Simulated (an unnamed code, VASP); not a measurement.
SiO2 in VASP and in the unnamed code

File INCAR:

```
SYSTEM = SiO2
ALGO = Normal
EDIFF = 1E-6
ENCUT = 600
GGA = PE
GGA_COMPAT = .False.
ISIF = 2
ISMEAR = 0
LASPH = .True.
LCHARG = .True.
LELF = .True.
LREAL = .False.
LVHAR = .True.
LWAVE = .False.
NBANDS = 44
NELM = 120
PREC = Accurate
SIGMA = 0.02
```

KPOINTS

```
k-points
0
Gamma
  6 6 6
  0 0 0
```

The input POSCAR:

```
SiO2
1.0
   -2.6233364600      4.7767535050      4.4416747250
    2.6233364600     -4.7767535050      4.4416747250
    2.6233364600      4.7767535050     -4.4416747250
Si O
4 8
Direct
    0.9295488000      0.8449448900      0.0846039100
    0.7396590200      0.1550551100      0.5846039100
    0.0704512000      0.1550551100      0.9153960900
    0.2603409800      0.8449448900      0.4153960900
    0.1306888700      0.8806888700      0.2500000000
    0.8693111300      0.1193111300      0.7500000000
    0.7931754100      0.5000000000      0.7931754100
    0.2068245900      0.0000000000      0.7068245900
    0.2068245900      0.5000000000      0.2068245900
    0.7931754100      0.0000000000      0.2931754100
    0.0000000000      0.0000000000      0.0000000000
    0.5000000000      0.0000000000      0.5000000000
```

Input for the unnamed code:

```yaml
crystal:
  lattice:
    - [-2.62333646, 4.776753505, 4.441674725]
    - [2.62333646, -4.776753505, 4.441674725]
    - [2.62333646, 4.776753505, -4.441674725]
  atoms:
    - { symbol: Si, position: [0.9295488, 0.84494489, 0.08460391] }
    - { symbol: Si, position: [0.73965902, 0.15505511, 0.58460391] }
    - { symbol: Si, position: [0.0704512, 0.15505511, 0.91539609] }
    - { symbol: Si, position: [0.26034098, 0.84494489, 0.41539609] }
    - { symbol: O, position: [0.13068887, 0.88068887, 0.25] }
    - { symbol: O, position: [0.86931113, 0.11931113, 0.75] }
    - { symbol: O, position: [0.79317541, 0.5, 0.79317541] }
    - { symbol: O, position: [0.20682459, 0.0, 0.70682459] }
    - { symbol: O, position: [0.20682459, 0.5, 0.20682459] }
    - { symbol: O, position: [0.79317541, 0.0, 0.29317541] }
    - { symbol: O, position: [0.0, 0.0, 0.0] }
    - { symbol: O, position: [0.5, 0.0, 0.5] }
basis:
  ecutwfc: 420
kpoints:
  mp_grid: { grid: [6, 6, 6] }
hamiltonian:
  xc: pbe
scf:
  occupations: { method: gaussian, width: 0.02 }
output:
  forces: true
  stress: true
  eigenvalues: true
  populations: true
```

Alike in both runs: task single point; functional PBE; k mesh 6 × 6 × 6; occupations gaussian, width 0.02 eV; no spin polarisation.

|  | VASP | unnamed code |
| --- | --- | --- |
| version | VASP 6.6.1 | unnamed code |
| potentials or method | VASP PAW PBE potentials, release 64 (Si, O) | scalar-relativistic, plane waves, PAW |
| plane-wave cutoff (eV) | 600 | 420 |
| valence electrons in the cell | 64 | 64 |

```csv
,VASP,unnamed code,unnamed code less VASP
gap on the k mesh at the Fermi level (eV),5.49,5.49,+0.002
least direct gap on the mesh (eV),5.49,5.49,+0.002
pressure (GPa),3.3,3.4,+0.13
"traceless stress, the component that is largest in VASP (GPa)",-0.08,-0.05,+0.024
rms of the force components (eV/Å),0.112,0.122,+0.0099
```

Atom by atom the forces differ by 0.018 eV/Å (rms over components).

How long it took:

- unnamed code: 19 s of wall time on 2 threads of an Arm Neoverse V1, started by `dft run input.yaml --threads 2 --pin off --max-ram 5120MiB --backend cpu --events-out ev --progress --plain --runs-dir out`.

Each time is that of a single run on a shared host, so it is rough. A time includes anything else that the run computed. The unnamed code was a development build.
